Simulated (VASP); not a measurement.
YAl3, 4 atoms in the cell. The typed cell holds 4 atoms: a = 4.183 Å, b = 4.225 Å, c = 4.306 Å, α = 89.03°, β = 88.66°, γ = 90.37°. 

```yaml
Program: VASP 6.6.1
Task: single point
Functional: r2SCAN
Potentials_or_basis: VASP PAW PBE potentials, release 64 (Y_sv, Al)
Cutoff: 520 eV
k_mesh: 4 × 4 × 4
Occupations: fermi-dirac, width 0.15 eV
Spin: no spin polarisation
Dipole_correction: no
Further_INCAR_settings: ALGO = Normal; EDIFF = 1e-06; NBANDS = 18
```

Potentials or basis: VASP PAW PBE potentials, release 64 (Y_sv, Al).

Launch:

```console
$ cat potpaw_PBE.64/Y_sv/POTCAR potpaw_PBE.64/Al/POTCAR > POTCAR
$ cp INCAR.step1 INCAR
$ mpirun -np 1 vasp_std > vasp.out
$ cp INCAR.step2 INCAR
$ mpirun -np 1 vasp_std > vasp.out
```

Hardware: 1 thread of Intel Xeon 8481C, on a shared host.

Q: How long does it take, and how much memory?

A: Run time: 110 s on 1 thread of Intel Xeon 8481C, on a shared host, peak memory 0.22 GiB. Counts: k points 36.
